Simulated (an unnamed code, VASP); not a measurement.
PbSe in VASP and in the unnamed code

File INCAR:

```
PREC = Accurate ; ENCUT = 520
EDIFF = 1E-7 ; ISMEAR = 0
SIGMA = 0.05 ; LREAL = False
LASPH = True ; NELM = 80
ALGO = Normal ; ISIF = 2
LWAVE = False ; LCHARG = False
GGA = PS ; NBANDS = 28
```

File KPOINTS:

```
Automatic mesh
0
Gamma
  6 6 8
```

POSCAR

```
PbSe
1.0
    5.3494553078      0.0000000000      0.0000000000
    0.0000000000      5.3494553078      0.0000000000
    0.0000000000      0.0000000000      4.2212686564
Pb Se
2 2
Direct
    0.5000000000      0.0000000000      0.3182456201
    0.0000000000      0.5000000000      0.6817543799
    0.0000000000      0.0000000000      0.0000000000
    0.5000000000      0.5000000000      0.0000000000
```

Input for the unnamed code:

```yaml
crystal:
  lattice:
    - [5.3494553078, 0.0, 0.0]
    - [0.0, 5.3494553078, 0.0]
    - [0.0, 0.0, 4.2212686564]
  atoms:
    - { symbol: Pb, position: [0.5, 0.0, 0.3182456201] }
    - { symbol: Pb, position: [0.0, 0.5, 0.6817543799] }
    - { symbol: Se, position: [0.0, 0.0, 0.0] }
    - { symbol: Se, position: [0.5, 0.5, 0.0] }
basis:
  ecutwfc: 420
  ecutrho_ratio: 4
kpoints:
  mp_grid: { grid: [6, 6, 8] }
hamiltonian:
  xc: pbesol
scf:
  occupations: { method: gaussian, width: 0.05 }
output:
  forces: true
  stress: true
  eigenvalues: true
  populations: true
```

Alike in both runs: task single point; functional PBEsol; k mesh 6 × 6 × 8; occupations gaussian, width 0.05 eV; no spin polarisation.

|  | VASP | unnamed code |
| --- | --- | --- |
| version | VASP 6.6.1 | unnamed code |
| potentials or method | VASP PAW PBE potentials, release 64 (Pb_d, Se) | scalar-relativistic, plane waves, PAW |
| plane-wave cutoff (eV) | 520 | 420 |
| valence electrons in the cell | 40 | 60 |

The unnamed code gave:

* gap on the k mesh at the Fermi level (eV): 0.36
* least direct gap on the mesh (eV): 0.83
* pressure (GPa): -2.6
* traceless stress, the component that is largest in VASP (GPa): 0.31
* rms of the force components (eV/Å): 0.046

Task: Which values does VASP return?

Result: gap on the k mesh at the Fermi level (eV): 0.36; least direct gap on the mesh (eV): 0.83; pressure (GPa): -2.6; traceless stress, the component that is largest in VASP (GPa): 0.29; rms of the force components (eV/Å): 0.043.

VASP's potentials were made for PBE, not for PBEsol. Atom by atom the forces differ by 0.003 eV/Å (rms over components). VASP's potentials hold 40 valence electrons a cell and the unnamed code's 60, so a difference there can come from the potentials and not from the codes.

Neither program's run includes spin-orbit coupling.

Run times:

- unnamed code: 7.6 s of wall time on 2 threads of an Arm Neoverse V2, started by `dft run input.yaml --threads 2 --pin off --max-ram 2662MiB --backend cpu --events-out ev --progress --plain --runs-dir out`.

Each run was timed once on a shared host, so it is rough. A run may also have computed things that aren't shown. The unnamed code was a development build. These times show the scale of the cost.
